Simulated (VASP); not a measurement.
# Si25C24 (a cell with a defect) in VASP: notebook

Runs on Si25C24 (a cell with a defect). Level: PBE. Tasks: single point.

Everything below comes from runs of VASP 6.6.1. Logs are shortened: lines on timing, memory, paths and dates and some standing lists are left out, and cuts for length are marked.

## (1) The cell of the first run

The cell holds a defect, 49 atoms: a = 6.156 Å, b = 6.159 Å, c = 15.432 Å, α = 84.28°, β = 78.50°, γ = 60.02°.

## (2) Single point, PBE, collinear spin

File INCAR:

```
SYSTEM = Si25C24
ALGO = Normal ; EDIFF = 1E-6
ENCUT = 520 ; GGA = PE
GGA_COMPAT = .FALSE. ; ISIF = 2
ISMEAR = 0 ; ISPIN = 2
KPAR = 2 ; LASPH = .TRUE.
LCHARG = .FALSE. ; LORBIT = 11
LREAL = Auto ; LWAVE = .FALSE.
MAGMOM = 0 0 0 0 0.01 0 0.01 0.01 0 0.01 0.01 0.01 0 0 0 0 0 0 0 0 0 0 0 0 0 0 0 0 0 0 0 0 0 0 0 0 0 0 -0.01 0 0 0 0 0 0 0 0 0 0 ; NBANDS = 132
NCORE = 2 ; NELM = 200
PREC = Accurate ; SIGMA = 0.05
```

File KPOINTS:

```
k-points
0
G
  2 2 2
  0 0 0
```

File POSCAR:

```
Si25C24
1.0
   -6.1556000000      0.0000000000      0.0000000000
   -3.0778000000     -5.3350000000      0.0000000000
   -3.0778000000      0.0000000000     15.1219000000
Si C
25 24
Direct
    0.9873500999      0.1637138490      0.8610609619
    0.4868052307      0.1663157607      0.8595352430
    0.9873385316      0.6676847227      0.8610530933
    0.4834381126      0.6676722421      0.8610638608
    0.9072486678      0.8322541732      0.3530069825
    0.4070119107      0.8330659483      0.3527207508
    0.9072313532      0.3335277045      0.3530153157
    0.4060176820      0.3335143565      0.3529939243
    0.9901532427      0.4998750253      0.5196396894
    0.4915715699      0.5020426253      0.5146499163
    0.9949055608     -0.0012679367      0.5146494730
    0.4917274760     -0.0010751512      0.5146454097
    0.7375699655      0.4994861801      0.0249674465
    0.2379638599      0.4990867454      0.0245938789
    0.7371451016      0.9999421129      0.0247207961
    0.2377718220      0.9999560042      0.0247290863
    0.7454386033      0.8079003365      0.7007042030
    0.2349066650      0.8330925744      0.6967500985
    0.7453543969      0.3457516065      0.7007282212
    0.2076202619      0.3457365138      0.7007404470
    0.8217786441      0.1662849683      0.1898341754
    0.3219144483      0.1665422867      0.1892879535
    0.8223182679      0.6661916396      0.1892362288
    0.3219299456      0.6662157954      0.1892382297
    0.6097125224      0.1665118971      0.6137044867
    0.9261765155      0.4998156466      0.6473054936
    0.4233838148      0.5020250138      0.6506282689
    0.9267843935      0.9986506970      0.6506382960
    0.4234474227      0.9987578684      0.6506547680
    0.6755909121      0.4994276533      0.1490557665
    0.1757619583      0.4994395585      0.1487253855
    0.6755111773     -0.0002942315      0.1489120778
    0.1755054035     -0.0002750628      0.1489175713
    0.9246405223      0.1662769658      0.9840030608
    0.4251341986      0.1663010661      0.9830124216
    0.9245782608      0.6663943637      0.9840114793
    0.4245900328      0.6664049730      0.9840215381
    0.8479773366      0.8263578910      0.4777262776
    0.3444291521      0.8331721891      0.4780032596
    0.8478628607      0.3364596779      0.4777442072
    0.3376841497      0.3366191155      0.4777049707
    0.6735843747      0.8316307915      0.8206888931
    0.1736439155      0.8330772342      0.8191384002
    0.6735606863      0.3338122285      0.8207128666
    0.1713740502      0.3338179354      0.8207189359
    0.7596029967      0.1663259048      0.3142580308
    0.2602408438      0.1660101348      0.3132187179
    0.7598164247      0.6665037994      0.3131942376
    0.2602474689      0.6665518910      0.3131915443
```

Potentials or basis: VASP PAW PBE potentials, release 64 (Si, C).

The run is started by

```
$ cat potpaw_PBE.64/Si/POTCAR potpaw_PBE.64/C/POTCAR > POTCAR
$ mpirun -np 4 vasp_std > vasp.out
```

OUTCAR:

```text
SYSTEM = Si25C24
   EDIFF = 1E-6
   ENCUT = 520
   GGA = PE
   ISIF = 2
   ISMEAR = 0
   ISPIN = 2
   LASPH = .TRUE.
   LORBIT = 11
   LREAL = Auto
   NELM = 200
   PREC = Accurate

 ion  position               nearest neighbor table
   1  0.987  0.164  0.861-  34 1.86  43 1.87  45 1.88  44 1.88  20 2.97  19 2.97  15 3.04  16 3.04
                            18 3.05   3 3.06   4 3.06  13 3.06   2 3.08   2 3.08   4 3.10   3 3.10
   2  0.487  0.166  0.860-  35 1.87  45 1.88  44 1.88  42 1.88  14 3.06  16 3.06  15 3.06  20 3.07
                            19 3.07  17 3.07   1 3.08   1 3.08   4 3.08   3 3.08   3 3.08   4 3.08
   3  0.987  0.668  0.861-  36 1.86  43 1.87  42 1.88  45 1.88  20 2.97  17 2.97  14 3.04  15 3.04
                            18 3.05   4 3.05   1 3.06  13 3.06   2 3.08   2 3.08   4 3.10   1 3.10
   4  0.483  0.668  0.861-  37 1.86  43 1.87  42 1.88  44 1.88  19 2.97  17 2.97  14 3.04  16 3.04
                            18 3.05   3 3.05   1 3.06  13 3.06   2 3.08   2 3.08   3 3.10   1 3.10
   5  0.907  0.832  0.353-  48 1.88  49 1.88  46 1.88  38 1.89  12 3.03  11 3.03  21 3.04  24 3.05
                            23 3.05   7 3.07   8 3.07   6 3.08   6 3.08   9 3.08   8 3.09   7 3.09
   6  0.407  0.833  0.353-  48 1.87  49 1.87  47 1.87  39 1.89  11 3.02  10 3.02  12 3.02  22 3.05
                            23 3.05  24 3.05   5 3.08   5 3.08   7 3.08   8 3.08   8 3.08   7 3.08
   7  0.907  0.334  0.353-  47 1.88  48 1.88  46 1.88  40 1.89  10 3.03  11 3.03  21 3.04  22 3.05
                            23 3.05   8 3.07   5 3.07   6 3.08   6 3.08   9 3.08   8 3.09   5 3.09
   8  0.406  0.334  0.353-  47 1.88  46 1.88  49 1.88  41 1.89  12 3.03  10 3.03  21 3.04  22 3.05
                            24 3.05   7 3.07   5 3.07   6 3.08   6 3.08   9 3.08   7 3.09   5 3.09
   9  0.990  0.500  0.520-  41 1.85  40 1.85  38 1.85  26 1.93  10 3.08  10 3.08  12 3.08  11 3.08
                            12 3.08  11 3.08   7 3.08   5 3.08   8 3.08
  10  0.492  0.502  0.515-  39 1.85  41 1.89  40 1.89  27 2.06  25 2.33   6 3.02   7 3.03   8 3.03
                            11 3.06  12 3.06   9 3.08   9 3.08  12 3.10  11 3.10
  11  0.995  0.999  0.515-  39 1.85  38 1.89  40 1.89  28 2.06  25 2.33   6 3.02   5 3.03   7 3.03
                            12 3.06  10 3.06   9 3.08   9 3.08  12 3.10  10 3.10
  12  0.492  0.999  0.515-  39 1.85  38 1.89  41 1.89  29 2.06  25 2.33   6 3.02   5 3.03   8 3.03
                            11 3.06  10 3.06   9 3.08   9 3.08  11 3.10  10 3.10
  13  0.738  0.499  0.025-  30 1.88  34 1.88  36 1.88  37 1.88  24 3.05  23 3.06   1 3.06   3 3.06
                             4 3.06  21 3.06  14 3.08  14 3.08  16 3.08  15 3.08  15 3.08  16 3.08
  14  0.238  0.499  0.025-  31 1.88  37 1.88  36 1.88  35 1.88   4 3.04   3 3.04  22 3.06  23 3.06
                            24 3.06   2 3.06  16 3.07  15 3.07  13 3.08  13 3.08  15 3.08  16 3.08
  15  0.737  1.000  0.025-  32 1.88  34 1.88  36 1.88  35 1.88   1 3.04   3 3.04  22 3.06  23 3.06
                             2 3.06  21 3.07  16 3.07  14 3.07  13 3.08  13 3.08  16 3.08  14 3.08
  16  0.238  1.000  0.025-  33 1.88  34 1.88  37 1.88  35 1.88   1 3.04   4 3.04  22 3.06  24 3.06
                             2 3.06  21 3.07  15 3.07  14 3.07  13 3.08  13 3.08  15 3.08  14 3.08
  17  0.745  0.808  0.701-  42 1.82  26 1.83  29 2.00  28 2.00  25 2.32  20 2.85  19 2.85   3 2.97
                             4 2.97   2 3.07  18 3.08  18 3.08
  18  0.235  0.833  0.697-  43 1.85  29 1.90  28 1.90  27 1.90   4 3.05   3 3.05   1 3.05  17 3.08
                            17 3.08  19 3.08  20 3.08  20 3.08  19 3.08
  19  0.745  0.346  0.701-  44 1.82  26 1.83  27 2.00  28 2.00  25 2.32  20 2.85  17 2.85   4 2.97
                             1 2.97   2 3.07  18 3.08  18 3.08
  20  0.208  0.346  0.701-  45 1.82  26 1.83  27 2.00  29 2.00  25 2.32  19 2.85  17 2.85   3 2.97
                             1 2.97   2 3.07  18 3.08  18 3.08
[... 35 lines left out ...]
  ---------------------------------------------------
  free energy    TOTEN  =      -356.69549290 eV

  energy without entropy =     -356.69447064  energy(sigma->0) =     -356.69498177

 E-fermi :  10.4992     XC(G=0): -11.4831

 val. band max:       10.4320060862   @ k =   0.0000   0.0000   0.5000
 cond. band min:      10.5684168682   @ k =   0.0000   0.0000   0.0000
 fundamental gap:      0.1364107820
 Fermi energy:        10.4992062167

 spin component 1

 k-point     1 :       0.0000    0.0000    0.0000
  band No.  band energies     occupation
      1      -7.7998      1.00000
      2      -6.6388      1.00000
      3      -6.5423      1.00000
      4      -5.3423      1.00000
      5      -5.0278      1.00000
      6      -4.3518      1.00000
[... 893 lines left out ...]
    109      12.8949      0.00000
    110      13.0257      0.00000
 Fermi energy:        10.4992062167

 spin component 2

 k-point     1 :       0.0000    0.0000    0.0000
  band No.  band energies     occupation
      1      -7.7895      1.00000
      2      -6.6337      1.00000
      3      -6.5181      1.00000
      4      -5.3291      1.00000
      5      -5.0151      1.00000
      6      -4.3436      1.00000
[... 893 lines left out ...]
    109      12.9230      0.00000
    110      13.0571      0.00000
 [bands above 110 left out]

------------------------ aborting loop because EDIFF is reached ----------------------------------------

  FORCE on cell =-STRESS in cart. coord.  units (eV):
  Direction    XX          YY          ZZ          XY          YZ          ZX
  --------------------------------------------------------------------------------------
  -------------------------------------------------------------------------------------
  Total       28.0748374     27.3412198     26.7235140      0.0042377     -0.0106528     -0.0106509
  in kB       90.5767338     88.2098925     86.2170127      0.0136721     -0.0343686     -0.0343626
  external PRESSURE =      88.3345463 kB  Pullay stress =       0.0000000 kB

 VOLUME and BASIS-vectors are now :
 -----------------------------------------------------------------------------
  energy-cutoff  :      520.00
  volume of cell :      496.61
      direct lattice vectors                 reciprocal lattice vectors
    -6.155600000  0.000000000  0.000000000    -0.162453701  0.093720712 -0.033064628
    -3.077800000 -5.335000000  0.000000000     0.000000000 -0.187441425  0.000000000
    -3.077800000  0.000000000 15.121900000     0.000000000  0.000000000  0.066129256

 POSITION                                       TOTAL-FORCE (eV/Angst)
 -----------------------------------------------------------------------------------
     -9.23178     -0.87341     13.02088        -0.000529     -0.001221     -0.007287
     -6.15394     -0.88729     12.99781        -0.000659     -0.000066     -0.002487
    -10.78281     -3.56210     13.02076         0.002273      0.000208     -0.001945
     -7.68100     -3.56203     13.02092        -0.000110      0.000181     -0.005425
     -9.23266     -4.44008      5.33814        -0.003822      0.011174      0.002010
     -6.15502     -4.44441      5.33381         0.000881      0.001628      0.002290
[... 41 lines left out ...]
     -7.69244     -3.55580      4.73609         0.010816     -0.006253      0.016731
     -4.61743     -3.55605      4.73605        -0.005825     -0.002879      0.015025
 -----------------------------------------------------------------------------------
    total drift:                                0.049505     -0.003336      0.046645

  FREE ENERGIE OF THE ION-ELECTRON SYSTEM (eV)
  ---------------------------------------------------
  free  energy   TOTEN  =      -356.6954929019 eV

  energy  without entropy=     -356.6944706388  energy(sigma->0) =     -356.69498177

 total charge

# of ion       s       p       d       tot
------------------------------------------
    1        0.700   0.981   0.000   1.681
    2        0.700   0.975   0.000   1.674
    3        0.701   0.981   0.000   1.682
    4        0.701   0.981   0.000   1.682
    5        0.704   0.980   0.000   1.683
    6        0.701   0.980   0.000   1.680
[... 41 lines left out ...]
   48        0.839   1.727   0.000   2.566
   49        0.839   1.727   0.000   2.566
--------------------------------------------------
tot         37.945  65.482   0.000 103.427

 magnetization (x)

# of ion       s       p       d       tot
------------------------------------------
    1        0.000   0.000   0.000   0.000
    2        0.000   0.000   0.000   0.001
    3        0.000   0.000   0.000   0.001
    4        0.000   0.000   0.000   0.001
    5        0.001   0.005   0.000   0.006
    6       -0.000   0.004   0.000   0.004
[... 41 lines left out ...]
   48        0.004  -0.002   0.000   0.002
   49        0.004  -0.002   0.000   0.002
--------------------------------------------------
tot          0.049   0.036   0.000   0.086
```

It took 15 min on 4 MPI ranks of Intel Xeon Platinum 8488C (Sapphire Rapids), shared host; peak memory 0.66 GiB.

What came out:

- Free energy: -356.6955 eV
- Pressure: 8.8 GPa
- Largest force: 0.025 eV/Å
- Net moment: 0.49 μB per cell
- Valence electrons inside the program's atomic spheres: Si 1.68, 1.67, 1.65, 1.64, 1.83 (each value once); C 2.59, 2.49, 2.56, 2.57, 2.58 (each value once)

Forces on the atoms (eV/Å):
```
Si  -0.001 -0.001 -0.007
Si  -0.001  0.000 -0.002
Si   0.002  0.000 -0.002
Si   0.000  0.000 -0.005
Si  -0.004  0.011  0.002
Si   0.001  0.002  0.002
Si  -0.006 -0.002  0.002
Si   0.007 -0.008  0.003
Si   0.003  0.002  0.002
Si  -0.002 -0.006  0.010
Si  -0.004 -0.001  0.013
Si   0.014  0.009  0.005
Si  -0.001 -0.005 -0.010
Si   0.001  0.004 -0.010
Si   0.007  0.001 -0.009
Si  -0.007  0.001 -0.011
Si  -0.003 -0.020 -0.011
Si   0.004 -0.001 -0.016
Si   0.007  0.008 -0.004
Si  -0.016  0.009 -0.013
Si  -0.003  0.002  0.002
Si  -0.004 -0.007 -0.009
Si  -0.009  0.001 -0.007
Si   0.004  0.003 -0.007
Si  -0.002 -0.002  0.019
C    0.000  0.001 -0.009
C    0.001 -0.012 -0.006
C   -0.018  0.003 -0.003
C    0.021  0.011 -0.008
C    0.001 -0.009  0.007
C    0.004 -0.004  0.009
C    0.005 -0.001  0.013
C   -0.004 -0.001  0.010
C    0.002  0.002  0.003
C    0.002  0.000  0.007
C    0.003  0.001  0.002
C    0.003  0.001  0.001
C    0.005 -0.005 -0.004
C   -0.007  0.000 -0.018
C   -0.002  0.003 -0.008
C   -0.007  0.008 -0.002
C   -0.004 -0.001  0.004
C   -0.004  0.001 -0.005
C    0.001  0.000  0.001
C    0.001 -0.001  0.005
C    0.005  0.002  0.017
C   -0.001  0.008  0.015
C    0.011 -0.006  0.017
C   -0.006 -0.003  0.015
```

Levels at points of the mesh, in eV from the Fermi level:
Spin up:
```csv
k point,band 95,band 96,band 97,band 98,band 99,band 100
"(0.00, 0.00, 0.00)",-1.93,-1.92,-1.74,-0.63,-0.59,-0.54
"(0.50, 0.00, 0.00)",-2.52,-2.52,-0.90,0.62,1.01,1.08
"(0.50, 0.50, 0.50)",-2.52,-2.52,-0.90,0.62,1.01,1.08
"(0.50, 0.50, 0.00)",-2.53,-2.52,-0.90,0.63,1.02,1.09
"(0.50, 0.00, 0.50)",-2.53,-2.52,-0.90,0.63,1.02,1.09
"(0.00, 0.50, 0.00)",-2.50,-2.49,-0.91,0.63,1.02,1.09
"(0.00, 0.00, 0.50)",-1.93,-1.93,-1.69,-0.61,-0.58,-0.54
"(0.00, 0.50, 0.50)",-2.54,-2.53,-0.89,0.64,1.04,1.07
```
Spin down:
| k point | band 93 | band 94 | band 95 | band 96 | band 97 | band 98 | band 99 | band 100 | band 101 | band 102 |
| --- | --- | --- | --- | --- | --- | --- | --- | --- | --- | --- |
| (0.00, 0.00, 0.00) | -2.34 | -2.10 | -1.92 | -1.92 | -1.72 | -0.63 | -0.59 | -0.53 | 0.07 | 0.09 |
| (0.50, 0.00, 0.00) | -2.80 | -2.78 | -2.52 | -2.51 | -0.89 | 0.64 | 1.03 | 1.11 | 1.25 | 1.59 |
| (0.50, 0.50, 0.50) | -2.80 | -2.78 | -2.52 | -2.51 | -0.89 | 0.64 | 1.03 | 1.11 | 1.25 | 1.59 |
| (0.50, 0.50, 0.00) | -2.75 | -2.74 | -2.52 | -2.51 | -0.89 | 0.64 | 1.04 | 1.11 | 1.24 | 1.57 |
| (0.50, 0.00, 0.50) | -2.75 | -2.74 | -2.52 | -2.51 | -0.89 | 0.64 | 1.04 | 1.11 | 1.24 | 1.57 |
| (0.00, 0.50, 0.00) | -2.72 | -2.71 | -2.49 | -2.49 | -0.89 | 0.64 | 1.03 | 1.12 | 1.21 | 1.57 |
| (0.00, 0.00, 0.50) | -2.31 | -2.30 | -1.93 | -1.92 | -1.67 | -0.61 | -0.57 | -0.54 | 0.08 | 0.10 |
| (0.00, 0.50, 0.50) | -2.88 | -2.83 | -2.53 | -2.53 | -0.88 | 0.66 | 1.07 | 1.08 | 1.27 | 1.60 |

Caveat: the k points lie up to 0.60 Å⁻¹ apart.

## (3) Single point, PBE, collinear spin

File INCAR:

```
SYSTEM = Si25C24
PREC = Accurate
ENCUT = 520
EDIFF = 1E-6
ISMEAR = 0
SIGMA = 0.05
LREAL = Auto
LASPH = .TRUE.
NELM = 200
ALGO = Normal
ISIF = 2
LWAVE = .FALSE.
LCHARG = .FALSE.
ISPIN = 2
MAGMOM = 0 0 0 0 0 0 0 0 0 0.5 0 0.5 0 0 0 0 0 0 0 0 0 0 0 0 0.5 0 0.5 0 0.5 0 0 0 0 0 0 0 0 0 0 0 0 0 0 0 0 0 0 0 0
LORBIT = 11
GGA = PE
NBANDS = 132
GGA_COMPAT = .FALSE.
KPAR = 2
NCORE = 2
```

File KPOINTS:

```
regular mesh
0
G
  2 2 2
  0 0 0
```

POSCAR is that of step 2.

Potentials or basis: VASP PAW PBE potentials, release 64 (Si, C).

The run is started by

```
$ cat potpaw_PBE.64/Si/POTCAR potpaw_PBE.64/C/POTCAR > POTCAR
$ mpirun -np 4 vasp_std > vasp.out
```

It took 14 min on 4 MPI ranks of Oxide Virtual Turin-like, shared host; peak memory 0.66 GiB.

It converged, with:

```
Free energy                                           : -356.6955 eV
Pressure                                              : 8.8 GPa
Largest force                                         : 0.025 eV/Å
Net moment                                            : 0.49 μB per cell
Valence electrons inside the program's atomic spheres : Si 1.68, 1.67, 1.65, 1.64, 1.83 (each value once); C 2.59, 2.49, 2.56, 2.57, 2.58 (each value once)
```

Forces on the atoms (eV/Å):
```
Si  -0.001 -0.001 -0.007
Si  -0.001  0.000 -0.002
Si   0.002  0.000 -0.002
Si   0.000  0.000 -0.005
Si  -0.004  0.011  0.002
Si   0.001  0.002  0.002
Si  -0.006 -0.002  0.002
Si   0.007 -0.008  0.003
Si   0.003  0.002  0.002
Si  -0.002 -0.006  0.010
Si  -0.004 -0.001  0.013
Si   0.014  0.009  0.005
Si  -0.001 -0.005 -0.010
Si   0.001  0.004 -0.010
Si   0.007  0.001 -0.009
Si  -0.007  0.001 -0.011
Si  -0.003 -0.020 -0.011
Si   0.004 -0.001 -0.016
Si   0.007  0.008 -0.004
Si  -0.016  0.009 -0.013
Si  -0.003  0.002  0.002
Si  -0.004 -0.007 -0.009
Si  -0.009  0.001 -0.007
Si   0.004  0.003 -0.007
Si  -0.002 -0.002  0.019
C    0.000  0.001 -0.009
C    0.001 -0.012 -0.006
C   -0.018  0.003 -0.003
C    0.021  0.011 -0.008
C    0.001 -0.009  0.007
C    0.004 -0.004  0.009
C    0.005 -0.001  0.013
C   -0.004 -0.001  0.010
C    0.002  0.002  0.003
C    0.002  0.000  0.007
C    0.003  0.001  0.002
C    0.003  0.001  0.001
C    0.005 -0.005 -0.004
C   -0.007  0.000 -0.018
C   -0.002  0.003 -0.008
C   -0.007  0.008 -0.002
C   -0.004 -0.001  0.004
C   -0.004  0.001 -0.005
C    0.001  0.000  0.001
C    0.001 -0.001  0.005
C    0.005  0.002  0.017
C   -0.001  0.008  0.015
C    0.011 -0.006  0.017
C   -0.006 -0.003  0.015
```

Stress tensor (GPa, compression positive):
```
9.06 0.00 0.00
0.00 8.82 0.00
0.00 0.00 8.62
```

Levels at points of the mesh, in eV from the Fermi level:
Spin up:
```csv
k point,band 95,band 96,band 97,band 98,band 99,band 100
"(0.00, 0.00, 0.00)",-1.93,-1.92,-1.74,-0.63,-0.59,-0.54
"(0.50, 0.00, 0.00)",-2.52,-2.52,-0.90,0.62,1.01,1.08
"(0.50, 0.50, 0.50)",-2.52,-2.52,-0.90,0.62,1.01,1.08
"(0.50, 0.50, 0.00)",-2.53,-2.52,-0.90,0.63,1.02,1.09
"(0.50, 0.00, 0.50)",-2.53,-2.52,-0.90,0.63,1.02,1.09
"(0.00, 0.50, 0.00)",-2.50,-2.49,-0.91,0.63,1.02,1.09
"(0.00, 0.00, 0.50)",-1.93,-1.93,-1.69,-0.61,-0.58,-0.54
"(0.00, 0.50, 0.50)",-2.54,-2.53,-0.89,0.64,1.04,1.07
```
Spin down:
| k point | band 95 | band 96 | band 97 | band 98 | band 99 | band 100 |
| --- | --- | --- | --- | --- | --- | --- |
| (0.00, 0.00, 0.00) | -1.92 | -1.92 | -1.72 | -0.63 | -0.59 | -0.53 |
| (0.50, 0.00, 0.00) | -2.52 | -2.51 | -0.89 | 0.64 | 1.03 | 1.11 |
| (0.50, 0.50, 0.50) | -2.52 | -2.51 | -0.89 | 0.64 | 1.03 | 1.11 |
| (0.50, 0.50, 0.00) | -2.52 | -2.51 | -0.89 | 0.64 | 1.04 | 1.11 |
| (0.50, 0.00, 0.50) | -2.52 | -2.51 | -0.89 | 0.64 | 1.04 | 1.11 |
| (0.00, 0.50, 0.00) | -2.49 | -2.49 | -0.89 | 0.64 | 1.03 | 1.12 |
| (0.00, 0.00, 0.50) | -1.93 | -1.92 | -1.67 | -0.61 | -0.57 | -0.54 |
| (0.00, 0.50, 0.50) | -2.53 | -2.53 | -0.88 | 0.66 | 1.07 | 1.08 |

Caveat: the k points lie up to 0.60 Å⁻¹ apart.
